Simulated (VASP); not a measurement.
# Co (Fm-3m) in VASP: notebook, part 2 of 2

VASP 6.6.1.

**5. Single point, PBEsol**

INCAR reads:

```
SYSTEM = Co
PREC = Accurate
ENCUT = 520
EDIFF = 1E-6
ISMEAR = -1
SIGMA = 0.1
LREAL = .False.
LASPH = .True.
NELM = 80
ALGO = Normal
ISIF = 2
LWAVE = .False.
LCHARG = .False.
GGA = PS
NBANDS = 10
```

KPOINTS reads:

```
regular mesh
0
Gamma
  18 18 18
  0 0 0
```

POSCAR reads:

```
Co
1.0
    0.0000000000      1.7702548708      1.7702548708
    1.7702548708      0.0000000000      1.7702548708
    1.7702548708      1.7702548708      0.0000000000
Co
1
Direct
    0.0000000000      0.0000000000      0.0000000000
```

Potentials or basis: VASP PAW PBE potentials, release 64 (Co).

On the command line:

```bash
$ cat potpaw_PBE.64/Co/POTCAR > POTCAR
$ mpirun -np 1 vasp_std > vasp.out
```

OUTCAR:

```text
SYSTEM = Co
   PREC = Accurate
   ENCUT = 520
   EDIFF = 1E-6
   ISMEAR = -1
   LREAL = .False.
   LASPH = .True.
   NELM = 80
   ISIF = 2
   GGA = PS

 ion  position               nearest neighbor table
   1  0.000  0.000  0.000-

  LATTYP: Found a face centered cubic cell.
 ALAT       =     3.5405097416

  Lattice vectors:

 A1 = (   0.0000000000,   1.7702548708,   1.7702548708)
 A2 = (   1.7702548708,   0.0000000000,   1.7702548708)
 A3 = (   1.7702548708,   1.7702548708,   0.0000000000)

Analysis of symmetry for initial positions (statically):
=====================================================================
 Subroutine PRICEL returns:
 Original cell was already a primitive cell.

 Routine SETGRP: Setting up the symmetry group for a
 face centered cubic supercell.

 Subroutine GETGRP returns: Found 48 space group operations
 (whereof 48 operations were pure point group operations)
 out of a pool of 48 trial point group operations.

The static configuration has the point symmetry O_h .

Analysis of symmetry for dynamics (positions and initial velocities):
=====================================================================
 Subroutine PRICEL returns:
[... 157 lines left out ...]
 cond. band min:       9.5861676116   @ k =  -0.3889   0.5000   0.1111
 fundamental gap:      0.0048776794
 Fermi energy:         9.5854880310

 k-point     1 :       0.0000    0.0000    0.0000
  band No.  band energies     occupation
      1       0.9326      2.00000
      2       7.8591      2.00000
      3       7.8591      2.00000
      4       7.8591      2.00000
      5       9.0914      1.98580
      6       9.0914      1.98580
      7      32.5118      0.00000
      8      36.9131      0.00000
      9      36.9131      0.00000
     10      36.9131      0.00000
[... 287 lines left out ...]
 k-point    24 :      -0.2222    0.0556    0.0000
  band No.  band energies     occupation
      1       3.1073      2.00000
      2       7.3958      2.00000
      3       8.0816      2.00000
      4       8.1410      2.00000
      5       8.9962      1.99450
      6       9.3539      1.82039
      7      24.9230      0.00000
      8      31.4836      0.00000
      9      34.7591      0.00000
     10      37.0997      0.00000

 [... further k-points ...]
[... 5 lines left out ...]
  --------------------------------------------------------------------------------------
  -------------------------------------------------------------------------------------
  Total       -1.7309903     -1.7309903     -1.7309903      0.0000000     -0.0000000      0.0000000
  in kB     -249.9584500   -249.9584500   -249.9584500      0.0000000     -0.0000000      0.0000000
  external PRESSURE =    -249.9584500 kB  Pullay stress =       0.0000000 kB

 VOLUME and BASIS-vectors are now :
 -----------------------------------------------------------------------------
  energy-cutoff  :      520.00
  volume of cell :       11.10
      direct lattice vectors                 reciprocal lattice vectors
     0.000000000  1.770254871  1.770254871    -0.282445205  0.282445205  0.282445205
     1.770254871  0.000000000  1.770254871     0.282445205 -0.282445205  0.282445205
     1.770254871  1.770254871  0.000000000     0.282445205  0.282445205 -0.282445205

 POSITION                                       TOTAL-FORCE (eV/Angst)
 -----------------------------------------------------------------------------------
      0.00000      0.00000      0.00000         0.000000     -0.000000      0.000000
 -----------------------------------------------------------------------------------
    total drift:                                0.000000      0.000000      0.000000

  FREE ENERGIE OF THE ION-ELECTRON SYSTEM (eV)
  ---------------------------------------------------
  free  energy   TOTEN  =        -7.5149059706 eV

  energy  without entropy=       -7.4299735323  energy(sigma->0) =       -7.47243975
```

OSZICAR:

```text
N       E                     dE             d eps       ncg     rms          rms(c)
DAV:   1     0.210556338474E+02    0.21056E+02   -0.41185E+03  3950   0.105E+03
DAV:   2    -0.835562294568E+01   -0.29411E+02   -0.28074E+02  3974   0.151E+02
DAV:   3    -0.905072063402E+01   -0.69510E+00   -0.68987E+00  4410   0.290E+01
DAV:   4    -0.905876257046E+01   -0.80419E-02   -0.80400E-02  4474   0.279E+00
DAV:   5    -0.905899418756E+01   -0.23162E-03   -0.23161E-03  4538   0.436E-01    0.106E+01
DAV:   6    -0.787703549435E+01    0.11820E+01   -0.20229E+01  4260   0.651E+01    0.450E+00
DAV:   7    -0.753604554055E+01    0.34099E+00   -0.28451E+00  4304   0.229E+01    0.104E+00
DAV:   8    -0.751907313451E+01    0.16972E-01   -0.24061E-02  5712   0.160E+00    0.381E-01
DAV:   9    -0.751490208577E+01    0.41710E-02   -0.41573E-03  5788   0.440E-01    0.654E-02
DAV:  10    -0.751490340182E+01   -0.13160E-05   -0.24572E-05  4172   0.504E-02    0.450E-02
DAV:  11    -0.751490592804E+01   -0.25262E-05   -0.13157E-06  2798   0.109E-02    0.175E-03
DAV:  12    -0.751490597064E+01   -0.42592E-07   -0.91288E-08  2046   0.321E-03
   1 F= -.75149060E+01 E0= -.74724398E+01  d E =-.849324E-01
```

It took 22 s on 1 thread of Intel Xeon Platinum 8259CL at 2.50GHz (Skylake/Cascade Lake), shared host; peak memory 0.14 GiB.

What came out:

| Property | Result |
| --- | --- |
| Free energy | -7.5149 eV |
| Pressure | -25.0 GPa |

Levels at points of the mesh, in eV from the Fermi level:
```csv
k point,band 2,band 3,band 4,band 5,band 6,band 7
"(0.00, 0.00, 0.00)",-1.73,-1.73,-1.73,-0.49,-0.49,22.93
"(0.50, 0.00, 0.00)",-1.77,-1.77,-0.06,0.31,0.31,6.60
"(0.50, 0.50, 0.00)",-3.74,0.31,0.51,0.51,2.69,10.00
```

Caveat: the PAW data sets were made with another functional, which shifts forces and pressure a little; the run has no spin polarisation.

**6. Relaxation of cell and atoms, PBEsol**

This run uses another cell than the first one, of 11.07 Å³/atom, 1.118 times its volume.

INCAR reads:

```
ALGO = Normal ; EDIFF = 1E-6
EDIFFG = -0.01 ; ENCUT = 600
GGA = PS ; IBRION = 2
ISIF = 3 ; ISMEAR = -1
LASPH = T ; LCHARG = F
LREAL = F ; LWAVE = F
NELM = 60 ; NSW = 80
PREC = Accurate ; SIGMA = 0.1
```

KPOINTS reads:

```
k-points
0
Gamma
  15 15 15
```

POSCAR reads:

```
Co
1.0
    0.0000000000      1.7691019796      1.7691019796
    1.7691019796      0.0000000000      1.7691019796
    1.7691019796      1.7691019796      0.0000000000
Co
1
Direct
    0.0000000000      0.0000000000      0.0000000000
```

Potentials or basis: VASP PAW PBE potentials, release 64 (Co).

On the command line:

```bash
$ cat potpaw_PBE.64/Co/POTCAR > POTCAR
$ mpirun -np 1 vasp_std > vasp.out
```

Run time: 50 s. Hardware: 1 thread of Intel Xeon Platinum 8259CL at 2.50GHz (Skylake/Cascade Lake), shared host; peak memory 0.14 GiB.

The run converged. Its results:

| Item | Value |
| --- | --- |
| Free energy | -7.6227 eV |
| Relaxed volume | 9.87 Å³/atom |
| Relaxed cell | a = 2.408 Å, b = 2.408 Å, c = 2.408 Å, α = 60.00°, β = 60.00°, γ = 60.00° |
| Space group after relaxing (to 0.05 Å) | Fm-3m (No. 225) |
| Energy gained by relaxing | 104.7 meV/atom |
| Ionic steps | 7 |
| Pressure after relaxing | 0.0 GPa |

The path:
```csv
step,energy change (eV),largest force (eV/Å),pressure (GPa),volume (Å³)
1,0.0000,0.0000,-24.80,11.07
2,0.1016,0.0000,57.50,8.55
3,-0.1045,0.0000,-1.10,9.91
4,-0.1046,0.0000,-0.21,9.87
5,-0.1046,0.0000,0.46,9.85
6,-0.1046,0.0000,-0.60,9.89
7,-0.1047,0.0000,0.01,9.87
```

Final structure:
```cif
data_structure
_symmetry_space_group_name_H-M 'P 1'
_symmetry_Int_Tables_number 1
_cell_length_a 2.4075
_cell_length_b 2.4075
_cell_length_c 2.4075
_cell_angle_alpha 60.000
_cell_angle_beta 60.000
_cell_angle_gamma 60.000
_cell_volume 9.87
loop_
_atom_site_label
_atom_site_type_symbol
_atom_site_fract_x
_atom_site_fract_y
_atom_site_fract_z
_atom_site_occupancy
Co1 Co 0.00000 0.00000 0.00000 1
```

Levels at points of the mesh, in eV from the Fermi level:
```csv
k point,band 2,band 3,band 4,band 5,band 6,band 7
"(0.00, 0.00, 0.00)",-2.06,-2.06,-2.06,-0.59,-0.59,23.84
```

Caveat: the PAW data sets were made with another functional, which shifts forces and pressure a little; the run has no spin polarisation. Spin polarisation is off, so any magnetic state and its effect on volume and gap are missing.

**7. Single point, PBEsol**

INCAR reads:

```
PREC     = Accurate       # precision mode
ENCUT    = 520            # plane-wave cutoff, eV
EDIFF    = 1E-6           # SCF threshold, eV
ISMEAR   = -1             # smearing method
SIGMA    = 0.1            # smearing width, eV
LREAL    = F              # projectors in reciprocal space
LASPH    = T              # aspherical terms in the spheres
NELM     = 100            # most SCF steps
ALGO     = Normal         # electronic algorithm
ISIF     = 2              # what is computed and relaxed
LWAVE    = F              # write WAVECAR
LCHARG   = F              # write CHGCAR
GGA      = PS             # functional
NBANDS   = 10             # bands
```

KPOINTS reads:

```
Automatic mesh
0
Gamma
  26 26 26
```

POSCAR reads:

```
Co
1.0
    0.0000000000      1.7046286775      1.7046286775
    1.7046286775      0.0000000000      1.7046286775
    1.7046286775      1.7046286775      0.0000000000
Co
1
Direct
    0.0000000000      0.0000000000      0.0000000000
```

Potentials or basis: VASP PAW PBE potentials, release 64 (Co).

On the command line:

```bash
$ cat potpaw_PBE.64/Co/POTCAR > POTCAR
$ mpirun -np 1 vasp_std > vasp.out
```

OUTCAR:

```text
PREC = Accurate
   ENCUT = 520
   EDIFF = 1E-6
   ISMEAR = -1
   LREAL = F
   LASPH = T
   NELM = 100
   ISIF = 2
   GGA = PS

 ion  position               nearest neighbor table
   1  0.000  0.000  0.000-

  LATTYP: Found a face centered cubic cell.
 ALAT       =     3.4092573550

  Lattice vectors:

 A1 = (   0.0000000000,   1.7046286775,   1.7046286775)
 A2 = (   1.7046286775,   0.0000000000,   1.7046286775)
 A3 = (   1.7046286775,   1.7046286775,   0.0000000000)

Analysis of symmetry for initial positions (statically):
=====================================================================
 Subroutine PRICEL returns:
 Original cell was already a primitive cell.

 Routine SETGRP: Setting up the symmetry group for a
 face centered cubic supercell.

 Subroutine GETGRP returns: Found 48 space group operations
 (whereof 48 operations were pure point group operations)
 out of a pool of 48 trial point group operations.

The static configuration has the point symmetry O_h .

Analysis of symmetry for dynamics (positions and initial velocities):
=====================================================================
 Subroutine PRICEL returns:
 Original cell was already a primitive cell.

 Routine SETGRP: Setting up the symmetry group for a
 face centered cubic supercell.

 Subroutine GETGRP returns: Found 48 space group operations
 (whereof 48 operations were pure point group operations)
 out of a pool of 48 trial point group operations.

The dynamic configuration has the point symmetry O_h .

 Subroutine INISYM returns: Found 48 space group operations
 (whereof 48 operations are pure point group operations),
 and found     1 'primitive' translations

----------------------------------------------------------------------------------------

                                     Primitive cell

[... 104 lines left out ...]
   EFERMI_NEDOS =   21; number of points for ismear=-14 and -15
   IALGO  =     38    algorithm
   IMIX   =      4    mixing-type and parameters
     AMIX     =   0.40;   BMIX     =  1.00
     AMIX_MAG =   1.60;   BMIX_MAG =  1.00
  volume/ion in A,a.u.               =       9.91        66.85
  Fermi-wavevector in a.u.,A,eV,Ry     =   1.585560  2.996273 34.205032  2.513999
  Thomas-Fermi vector in A             =   2.685005
   LORBIT       =      0    0 simple, 1 ext, 2 COOP (PROOUT), +10 PAW based schemes
   GGA     = PS    functional components
   LHFCALC =     F    Hartree Fock is set to
   AEXX    =    0.0000 exact exchange contribution
   IVDW    =     0    specifies the selected vdW correction
   LEPSILON=     F    determine dielectric tensor
   LRPA    =     F    only Hartree local field effects (RPA)
 non-spin polarized calculation
  energy-cutoff  :      520.00
  volume of cell :        9.91
 maximum number of plane-waves:       283
 NGX is ok and might be reduce to    18

 number of electron       9.0000006 magnetization

 Free energy of the ion-electron system (eV)
  ---------------------------------------------------
  ext. energy  EPLUGINS =         0.00000000
  ---------------------------------------------------
  free energy    TOTEN  =        -7.62176093 eV

  energy without entropy =       -7.55022321  energy(sigma->0) =       -7.58599207

 E-fermi :  11.3414     XC(G=0): -14.1460

 val. band max:       11.3404574608   @ k =  -0.1538   0.1538   0.0000
 cond. band min:      11.3433748279   @ k =   0.3077   0.2308   0.0000
 fundamental gap:      0.0029173672
 Fermi energy:        11.3414399793

 k-point     1 :       0.0000    0.0000    0.0000
  band No.  band energies     occupation
      1       1.9223      2.00000
      2       9.2937      2.00000
      3       9.2937      2.00000
      4       9.2937      2.00000
      5      10.7525      1.99448
      6      10.7525      1.99448
      7      35.1421      0.00000
      8      40.3976      0.00000
      9      40.3976      0.00000
     10      40.3976      0.00000
[... 287 lines left out ...]
 k-point    24 :       0.3846    0.0385    0.0000
  band No.  band energies     occupation
      1       5.9118      2.00000
      2       9.3123      2.00000
      3       9.3916      2.00000
      4       9.4959      2.00000
      5      11.4452      0.52304
      6      11.4943      0.35632
      7      21.9454      0.00000
      8      34.1130      0.00000
      9      37.1279      0.00000
     10      39.0958      0.00000

 [... further k-points ...]
[... 5 lines left out ...]
  --------------------------------------------------------------------------------------
  -------------------------------------------------------------------------------------
  Total       -0.0605443     -0.0605443     -0.0605443      0.0000000      0.0000000     -0.0000000
  in kB       -9.7918376     -9.7918376     -9.7918376      0.0000000      0.0000000     -0.0000000
  external PRESSURE =      -9.7918376 kB  Pullay stress =       0.0000000 kB

 VOLUME and BASIS-vectors are now :
 -----------------------------------------------------------------------------
  energy-cutoff  :      520.00
  volume of cell :        9.91
      direct lattice vectors                 reciprocal lattice vectors
     0.000000000  1.704628677  1.704628677    -0.293319012  0.293319012  0.293319012
     1.704628677  0.000000000  1.704628677     0.293319012 -0.293319012  0.293319012
     1.704628677  1.704628677  0.000000000     0.293319012  0.293319012 -0.293319012

 POSITION                                       TOTAL-FORCE (eV/Angst)
 -----------------------------------------------------------------------------------
      0.00000      0.00000      0.00000        -0.000000      0.000000     -0.000000
 -----------------------------------------------------------------------------------
    total drift:                                0.000000     -0.000000     -0.000000

  FREE ENERGIE OF THE ION-ELECTRON SYSTEM (eV)
  ---------------------------------------------------
  free  energy   TOTEN  =        -7.6217609301 eV

  energy  without entropy=       -7.5502232098  energy(sigma->0) =       -7.58599207
```

stdout:

```text
POSCAR found type information on POSCAR Co
 POSCAR found :  1 types and       1 ions
 scaLAPACK will be used
 -----------------------------------------------------------------------------
|                                                                             |
|                                                                             |
|     You enforced a specific xc type in the INCAR file but a different       |
|     I HOPE YOU KNOW WHAT YOU ARE DOING!                                     |
|                                                                             |
 -----------------------------------------------------------------------------

 LDA part: xc-table for (Slater+PW92), standard interpolation
 POSCAR, INCAR and KPOINTS ok, starting setup
 FFT: planning ... GRIDC
 FFT: planning ... GRID_SOFT
 FFT: planning ... GRID
 WAVECAR not read
 entering main loop
```

Wall time 40 s (1 thread of Intel Xeon Platinum 8259CL at 2.50GHz (Skylake/Cascade Lake), shared host); peak memory 0.16 GiB.

What came out:

- Free energy: -7.6218 eV
- Pressure: -1.0 GPa

Caveat: the PAW data sets were made with another functional, which shifts forces and pressure a little; the run has no spin polarisation.

**8. Summary**

```csv
task,cell,k mesh,cutoff (eV),gap on the mesh (eV),pressure (GPa)
single point,"a = 2.411 Å, angles 60.0°, 1 atom",18 × 18 × 18,520,none,-1.0
single point,"a = 2.442 Å, angles 60.0°, 1 atom",18 × 18 × 18,520,none,-10.9
single point,"a = 2.473 Å, angles 60.0°, 1 atom",18 × 18 × 18,520,none,-18.8
single point,"a = 2.504 Å, angles 60.0°, 1 atom",18 × 18 × 18,520,none,-25.0
relaxation of cell and atoms,"relaxed from a = 2.502 Å, angles 60.0°, 1 atom",15 × 15 × 15,600,none,0.0
single point,"a = 2.411 Å, angles 60.0°, 1 atom",26 × 26 × 26,520,none,-1.0
```

Alike in all rows: level PBEsol; potentials or basis VASP PAW PBE potentials, release 64 (Co); no spin polarisation; smearing fermi-dirac 0.1 eV.

Caveats: the PAW data sets were made with another functional, which shifts forces and pressure a little; the run has no spin polarisation.

Total energies depend on the potentials used, so only differences within one code and one set of settings carry meaning.
